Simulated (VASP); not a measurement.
A run of VASP 6.6.1:

Contents of INCAR:

```
SYSTEM = Ti8O16F
PREC     = Accurate       ! precision mode
ENCUT    = 520            ! plane-wave cutoff, eV
EDIFF    = 1E-6           ! SCF threshold, eV
ISMEAR   = -1             ! smearing method
SIGMA    = 0.01           ! smearing width, eV
LREAL    = .FALSE.        ! projectors in reciprocal space
LASPH    = .TRUE.         ! aspherical terms in the spheres
NELM     = 120            ! most SCF steps
ALGO     = Normal         ! electronic algorithm
ISIF     = 2              ! what is computed and relaxed
LWAVE    = .FALSE.        ! write WAVECAR
LCHARG   = .TRUE.         ! write CHGCAR
GGA      = PE             ! functional
LELF     = .TRUE.         ! ELF
LVHAR    = .TRUE.       
NBANDS   = 118            ! bands
NELECT   = 200.0        
GGA_COMPAT= .FALSE.
```

KPOINTS

```
Automatic mesh
0
Gamma
  1 1 1
  0.25 0.25 0.25
```

The input POSCAR:

```
Ti8O16F
1.0
    4.6435389800      4.6435389800      0.0000000000
   -4.6435389800      4.6435389800      0.0000000000
    0.0000000000      0.0000000000      5.9273749100
Ti O F
8 16 1
Direct
   -0.0074192256      0.5010544314      0.0103772292
    0.4805680081      0.0080489068     -0.0085860544
   -0.0279502650      0.0068246311      0.2413630985
    0.4960435049      0.5135006372      0.2515613015
    0.0369584127      0.5144577632      0.5036318020
    0.4745131114     -0.0312602062      0.4893131032
   -0.0291611718      0.0055714536      0.7396483614
    0.5337315230      0.4882929911      0.7461195549
    0.1882861771      0.4387806899      0.2261295055
    0.6844873023      0.0046723698      0.2527877835
   -0.0199804721      0.1859649113     -0.0031203491
    0.4974794488      0.7080918345      0.0091568723
   -0.0044930724      0.8020716871      0.0022585789
    0.5095656630      0.3179262256      0.0080569653
    0.3009524334      0.0378874357      0.2372265598
    0.8052372905      0.5022107904      0.2447665679
    0.2040686818      0.5015711963      0.7487105906
    0.6803933887      0.0210563621      0.7499274520
   -0.0027787320      0.1917182082      0.4987411668
    0.5782773423      0.7024074633      0.5370860448
   -0.0393334738      0.8049412428      0.5098676162
    0.4964822213      0.3182797528      0.5008204068
    0.2951207463     -0.0000660651      0.7448210847
    0.8222414871      0.4764536884      0.7451333173
    0.2791026576      0.7215646008      0.3891000845
```

Potentials or basis: VASP PAW PBE potentials, release 64 (Ti_sv, O, F).

Run with:

```bash
$ cat potpaw_PBE.64/Ti_sv/POTCAR potpaw_PBE.64/O/POTCAR potpaw_PBE.64/F/POTCAR > POTCAR
$ mpirun -np 1 vasp_std > vasp.out
```

Hardware: 1 thread of Intel Xeon 8481C (shared host).

Task: How long does it take, and how much memory?

Result: Run time: 4.8 min on 1 thread of Intel Xeon 8481C (shared host), peak memory 0.38 GiB. Counts: scf iterations 19, k points 4.
